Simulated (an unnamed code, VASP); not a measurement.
## ZnCd2SeS2 in VASP and in the unnamed code

```
Zn Cd Se S
1.0
     4.01656    0.00000    0.00000
    -2.00828    3.47844    0.00000
     0.00000    0.00000    9.78202
Zn Cd Se S
1 2 1 2
Direct
  0.00000 0.00000 0.44981
  0.00000 0.00000 0.14467
  0.33333 0.66667 0.79407
  0.66667 0.33333 0.00634
  0.00000 0.00000 0.68580
  0.33333 0.66667 0.35931
```

Alike in both runs: functional PBE; k mesh 4 × 4 × 2; occupations gaussian, width 0.15 eV; no spin polarisation.

The unnamed code relaxed the structure, and its values are those at the end. VASP's run is a single point on that final structure, the one shown.

|  | VASP | unnamed code |
| --- | --- | --- |
| version | VASP 6.6.1 | unnamed code |
| potentials or method | VASP PAW PBE potentials, release 64 (Zn, Cd, Se, S) | scalar-relativistic, plane waves, PAW |
| plane-wave cutoff (eV) | 500 | 420 |
| valence electrons in the cell | 54 | 80 |

VASP gave:

| Item | Value |
| --- | --- |
| gap on the k mesh at the Fermi level (eV) | 0.29 |
| least direct gap on the mesh (eV) | 0.29 |
| pressure (GPa) | 0.2 |
| rms of the force components (eV/Å) | 0.025 |

**Question.** What did the unnamed code give for the same quantities?

**Answer.** gap on the k mesh at the Fermi level (eV): 0.30; least direct gap on the mesh (eV): 0.30; pressure (GPa): -0.1; rms of the force components (eV/Å): 0.021.

The functional is the same, so the differences come from potentials, cutoffs and numerics. VASP's potentials hold 54 valence electrons a cell and the unnamed code's 80, so a difference there can come from the potentials and not from the codes.

The k mesh is coarse, so the values compare programs but aren't converged.

How long it took:

|  | VASP | unnamed code |
| --- | --- | --- |
| wall time | not given | 32 s |
| run on | 1 core | 1 thread |
| processor | Intel Xeon 8481C | Intel Xeon Platinum 8488C (Sapphire Rapids) |
| launch command | `mpirun -np 1 vasp_std > vasp.out` | `dft run input.yaml --threads 1 --pin off --max-ram 2560MiB --backend cpu --events-out ev --progress --plain --runs-dir out` |

Each time is that of a single run on a shared host, so it is rough. The unnamed code's time covers its whole relaxation, of 9 steps. The unnamed code was a development build.
